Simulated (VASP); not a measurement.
# V3I (Pm-3m) in VASP: a series of runs, part 3 of 3

VASP 6.6.1.

### 6 Relaxation of cell and atoms, PBE

File INCAR:

```
SYSTEM = V3I
PREC     = Accurate       ! precision mode
ENCUT    = 600            ! plane-wave cutoff, eV
EDIFF    = 1E-7           ! SCF threshold, eV
ISMEAR   = 0              ! smearing method
SIGMA    = 0.1            ! smearing width, eV
LREAL    = .False.        ! projectors in reciprocal space
LASPH    = .True.         ! aspherical terms in the spheres
NELM     = 60             ! most SCF steps
ALGO     = Normal         ! electronic algorithm
ISIF     = 3              ! what is computed and relaxed
LWAVE    = .False.        ! write WAVECAR
LCHARG   = .False.        ! write CHGCAR
GGA      = PE             ! functional
IBRION   = 2              ! ionic algorithm
NSW      = 100            ! ionic steps
EDIFFG   = -0.01          ! ionic threshold
```

File KPOINTS:

```
Automatic mesh
0
Gamma
  12 12 12
  0 0 0
```

File POSCAR:

```
V3I
1.0
    3.9419374194      0.0000000000      0.0000000000
    0.0000000000      3.9419374194      0.0000000000
    0.0000000000      0.0000000000      3.9419374194
V I
3 1
Direct
    0.0000000000      0.5000000000      0.5000000000
    0.5000000000      0.0000000000      0.5000000000
    0.5000000000      0.5000000000      0.0000000000
    0.0000000000      0.0000000000      0.0000000000
```

Potentials or basis: VASP PAW PBE potentials, release 64 (V_sv, I).

The run is started by

```console
cat potpaw_PBE.64/V_sv/POTCAR potpaw_PBE.64/I/POTCAR > POTCAR
mpirun -np 1 vasp_std > vasp.out
```

OUTCAR:

```text
SYSTEM = V3I
   PREC = Accurate
   ENCUT = 600
   EDIFF = 1E-7
   ISMEAR = 0
   LREAL = .False.
   LASPH = .True.
   NELM = 60
   ISIF = 3
   GGA = PE
   IBRION = 2
   NSW = 100
   EDIFFG = -0.01

 ion  position               nearest neighbor table
   1  0.000  0.500  0.500-   2 2.79   3 2.79   4 2.79   3 2.79   4 2.79   2 2.79   4 2.79   4 2.79
                             2 2.79   3 2.79   3 2.79   2 2.79
   2  0.500  0.000  0.500-   1 2.79   3 2.79   4 2.79   3 2.79   4 2.79   1 2.79   3 2.79   3 2.79
                             1 2.79   4 2.79   4 2.79   1 2.79
   3  0.500  0.500  0.000-   1 2.79   2 2.79   4 2.79   1 2.79   2 2.79   2 2.79   4 2.79   2 2.79
                             1 2.79   4 2.79   1 2.79   4 2.79
   4  0.000  0.000  0.000-   1 2.79   2 2.79   3 2.79   1 2.79   2 2.79   1 2.79   3 2.79   1 2.79
                             2 2.79   3 2.79   2 2.79   3 2.79

  LATTYP: Found a simple cubic cell.
 ALAT       =     3.9419374194

  Lattice vectors:

 A1 = (   3.9419374194,   0.0000000000,   0.0000000000)
 A2 = (   0.0000000000,   3.9419374194,   0.0000000000)
 A3 = (   0.0000000000,   0.0000000000,   3.9419374194)

Analysis of symmetry for initial positions (statically):
=====================================================================
 Subroutine PRICEL returns:
 Original cell was already a primitive cell.

 Routine SETGRP: Setting up the symmetry group for a
 simple cubic supercell.

 Subroutine GETGRP returns: Found 48 space group operations
 (whereof 48 operations were pure point group operations)
 out of a pool of 48 trial point group operations.

The static configuration has the point symmetry O_h .

Analysis of symmetry for dynamics (positions and initial velocities):
=====================================================================
 Subroutine PRICEL returns:
 Original cell was already a primitive cell.

 Routine SETGRP: Setting up the symmetry group for a
 simple cubic supercell.

 Subroutine GETGRP returns: Found 48 space group operations
 (whereof 48 operations were pure point group operations)
 out of a pool of 48 trial point group operations.

The dynamic configuration has the point symmetry O_h .

 Subroutine INISYM returns: Found 48 space group operations
 (whereof 48 operations are pure point group operations),
 and found     1 'primitive' translations

----------------------------------------------------------------------------------------

                                     Primitive cell

  volume of cell :      61.2533

  direct lattice vectors                    reciprocal lattice vectors
     3.941937419  0.000000000  0.000000000     0.253682363  0.000000000  0.000000000
     0.000000000  3.941937419  0.000000000     0.000000000  0.253682363  0.000000000
     0.000000000  0.000000000  3.941937419     0.000000000  0.000000000  0.253682363

  length of vectors
     3.941937419  3.941937419  3.941937419     0.253682363  0.253682363  0.253682363

  position of ions in fractional coordinates (direct lattice)
     0.000000000  0.500000000  0.500000000
     0.500000000  0.000000000  0.500000000
     0.500000000  0.500000000  0.000000000
     0.000000000  0.000000000  0.000000000

  ion indices of the primitive-cell ions
   primitive index   ion index
                 1           1
[... 56 lines left out ...]
 [... further k-points ...]
   k-points           NKPTS =     84   k-points in BZ     NKDIM =     84   number of bands    NBANDS=     27
   number of dos      NEDOS =    301   number of ions     NIONS =      4
   total plane-waves  NPLWV =  32768
   dimension x,y,z NGX =    32 NGY =   32 NGZ =   32
   dimension x,y,z NGXF=    64 NGYF=   64 NGZF=   64
   ions per type =               3   1
   NGX,Y,Z   is equivalent  to a cutoff of  13.50, 13.50, 13.50 a.u.
   NGXF,Y,Z  is equivalent  to a cutoff of  26.99, 26.99, 26.99 a.u.
 SYSTEM =  V3I
   PREC   = accura    normal or accurate (medium, high low for compatibility)
   ISTART =      0    job   : 0-new  1-cont  2-samecut
   ICHARG =      2    charge: 1-file 2-atom 10-const
   ISPIN  =      1    spin polarized calculation?
   LNONCOLLINEAR =      F non collinear calculations
   LSORBIT =      F    spin-orbit coupling
   LASPH  =      T    aspherical Exc in radial PAW
   ENCUT  =  600.0 eV  44.10 Ry    6.64 a.u.   7.87  7.87  7.87*2*pi/ulx,y,z
   NELM   =     60;   NELMIN=  2; NELMDL= -5     # of ELM steps
   EDIFF  = 0.1E-06   stopping-criterion for ELM
   LREAL  =      F    real-space projection
   EDIFFG = -.1E-01   stopping-criterion for IOM
   NSW    =    100    number of steps for IOM
   IBRION =      2    ionic relax: 0-MD 1-quasi-New 2-CG
   NFREE  =      1    steps in history (QN), initial steepest desc. (CG)
   ISIF   =      3    stress and relaxation
   ISYM   =      2    0-nonsym 1-usesym 2-fastsym
   POTIM  = 0.5000    time-step for ionic-motion
   TEBEG  =    0.0;   TEEND  =   0.0 temperature during run
   PSTRESS=    0.0 pullay stress
   NELECT =      46.0000    total number of electrons
   NUPDOWN=      -1.0000    fix difference up-down
   EMIN   =  10.00;   EMAX   =-10.00  energy-range for DOS
   EFERMI =   0.00;   METHOD = LEGACY
   ISMEAR =     0;   SIGMA  =   0.10  broadening in eV -4-tet -1-fermi 0-gaus
   EFERMI_NEDOS =   21; number of points for ismear=-14 and -15
   IALGO  =     38    algorithm
   IMIX   =      4    mixing-type and parameters
     AMIX     =   0.40;   BMIX     =  1.00
     AMIX_MAG =   1.60;   BMIX_MAG =  1.00
  volume/ion in A,a.u.               =      15.31       103.34
  Fermi-wavevector in a.u.,A,eV,Ry     =   1.488051  2.812008 30.127309  2.214295
  Thomas-Fermi vector in A             =   2.601134
   LORBIT       =      0    0 simple, 1 ext, 2 COOP (PROOUT), +10 PAW based schemes
   GGA     = PE    functional components
   LHFCALC =     F    Hartree Fock is set to
   AEXX    =    0.0000 exact exchange contribution
   IVDW    =     0    specifies the selected vdW correction
   LEPSILON=     F    determine dielectric tensor
   LRPA    =     F    only Hartree local field effects (RPA)
 conjugate gradient relaxation of ions
 non-spin polarized calculation
 Gauss-broadening in eV      SIGMA  =   0.10
  energy-cutoff  :      600.00
  volume of cell :       61.25
 maximum number of plane-waves:      2064
 NGX is ok and might be reduce to    32
   NGX = 15   NGY = 15   NGZ = 15

--------------------------------------- Ionic step        1  -------------------------------------------

 number of electron      46.0000017 magnetization

 Free energy of the ion-electron system (eV)
  ---------------------------------------------------
  ext. energy  EPLUGINS =         0.00000000
  ---------------------------------------------------
  free energy    TOTEN  =       -25.82028667 eV

  energy without entropy =      -25.79400242  energy(sigma->0) =      -25.80714454

------------------------ aborting loop because EDIFF is reached ----------------------------------------

  FORCE on cell =-STRESS in cart. coord.  units (eV):
  Direction    XX          YY          ZZ          XY          YZ          ZX
  --------------------------------------------------------------------------------------
  -------------------------------------------------------------------------------------
  Total        0.0972639      0.0972639      0.0972639      0.0000000      0.0000000      0.0000000
  in kB        2.5440940      2.5440940      2.5440940      0.0000000      0.0000000      0.0000000
  external PRESSURE =       2.5440940 kB  Pullay stress =       0.0000000 kB
[... 63 lines left out ...]
--------------------------------------- Ionic step        3  -------------------------------------------

 number of electron      46.0000016 magnetization

 Free energy of the ion-electron system (eV)
  ---------------------------------------------------
  ext. energy  EPLUGINS =         0.00000000
  ---------------------------------------------------
  free energy    TOTEN  =       -25.82036435 eV

  energy without entropy =      -25.79405297  energy(sigma->0) =      -25.80720866

 E-fermi :  12.0431     XC(G=0): -12.4503

 val. band max:       12.0355814343   @ k =   0.1667   0.1667   0.0833
 cond. band min:      12.0430888039   @ k =   0.1667   0.0000   0.0000
 fundamental gap:      0.0075073696
 Fermi energy:        12.0430525740

 k-point     1 :       0.0000    0.0000    0.0000
  band No.  band energies     occupation
      1     -52.3638      2.00000
      2     -52.2508      2.00000
      3     -52.2508      2.00000
      4     -26.3956      2.00000
      5     -26.3956      2.00000
      6     -26.3956      2.00000
[... 709 lines left out ...]
     26      12.6499      0.00000
     27      12.7552      0.00000

 [... further k-points ...]

------------------------ aborting loop because EDIFF is reached ----------------------------------------

  FORCE on cell =-STRESS in cart. coord.  units (eV):
  Direction    XX          YY          ZZ          XY          YZ          ZX
  --------------------------------------------------------------------------------------
  -------------------------------------------------------------------------------------
  Total        0.0032593      0.0032593      0.0032593      0.0000000      0.0000000     -0.0000000
  in kB        0.0851134      0.0851134      0.0851134      0.0000000      0.0000000     -0.0000000
  external PRESSURE =       0.0851134 kB  Pullay stress =       0.0000000 kB
[... 19 lines left out ...]
  FREE ENERGIE OF THE ION-ELECTRON SYSTEM (eV)
  ---------------------------------------------------
  free  energy   TOTEN  =       -25.8203643495 eV

  energy  without entropy=      -25.7940529700  energy(sigma->0) =      -25.80720866

 reached required accuracy - stopping structural energy minimisation
```

Wall time 2.7 min (1 thread of AMD EPYC 9R45 (Zen 5), shared host); peak memory 0.26 GiB.

Results:

- Free energy: -25.8204 eV
- Relaxed volume: 15.34 Å³/atom
- Relaxed cell: a = 3.944 Å, b = 3.944 Å, c = 3.944 Å, α = 90.00°, β = 90.00°, γ = 90.00°
- Space group after relaxing (to 0.1 Å): Pm-3m (No. 221)
- Energy gained by relaxing: 0.0 meV/atom
- Ionic steps: 3
- Pressure after relaxing: 0.0 GPa
- Band gap on the k mesh: zero (bands 23 and 24 overlap by 0.46 eV)

Final structure:
```
CELL_PARAMETERS angstrom
3.94409 0.00000 0.00000
0.00000 3.94409 0.00000
0.00000 0.00000 3.94409
ATOMIC_POSITIONS crystal
V 0.00000 0.50000 0.50000
V 0.50000 0.00000 0.50000
V 0.50000 0.50000 0.00000
I 0.00000 0.00000 0.00000
```

Levels at points of the mesh, in eV from the Fermi level:
```csv
k point,band 19,band 20,band 21,band 22,band 23,band 24,band 25,band 26,band 27
"(0.00, 0.00, 0.00)",-3.65,-2.56,-2.56,-2.56,0.19,0.19,0.19,0.29,1.61
"(0.50, 0.00, 0.00)",-1.87,-0.90,-0.90,-0.85,-0.77,0.11,0.27,0.27,0.57
"(0.50, 0.50, 0.00)",-1.57,-1.57,-0.79,-0.79,-0.27,0.16,0.21,0.29,0.29
"(0.50, 0.50, 0.50)",-3.48,-0.65,-0.65,-0.65,-0.16,0.24,0.24,0.24,0.29
```

Caveat: spin-orbit coupling is left out, which moves the levels of the heavy elements; the run has no spin polarisation.

### 7 The runs side by side

| task | spin | cell | k mesh | cutoff (eV) | gap on the mesh (eV) | pressure (GPa) | moment (μB) | relaxed volume (Å³/atom) |
| --- | --- | --- | --- | --- | --- | --- | --- | --- |
| single point | collinear | a = 3.942 Å, 4 atoms | 4 × 4 × 4 | 520 | none | 0.0 | 0.00 | - |
| single point | collinear, ferromagnetic start | a = 4.297 Å, 4 atoms | 4 × 4 × 4 | 520 | none | -19.3 | 0.40 | - |
| single point | off | a = 3.944 Å, 4 atoms | 12 × 12 × 12 | 520 | none | 0.0 | - | - |
| relaxation of cell and atoms | collinear | relaxed from a = 4.297 Å, 4 atoms | 4 × 4 × 4 | 600 | none | 0.2 | 0.00 | 15.28 |
| relaxation of cell and atoms | off | relaxed from a = 3.942 Å, 4 atoms | 12 × 12 × 12 | 600 | none | 0.0 | - | 15.34 |

Alike in all rows: level PBE; potentials or basis VASP PAW PBE potentials, release 64 (V_sv, I); smearing gaussian 0.1 eV.

Caveats: some runs use coarse meshes; spin-orbit coupling is left out, which moves the levels of the heavy elements; a moment this small can come from the mesh or the smearing (at least some runs); the volume moved by over 15 % at a fixed basis, so the end points are rough (at least some runs).

Total energies depend on the potentials used, so only differences within one code and one set of settings carry meaning.

The gap in the log of VASP goes by the Fermi energy; the results here count the filled bands.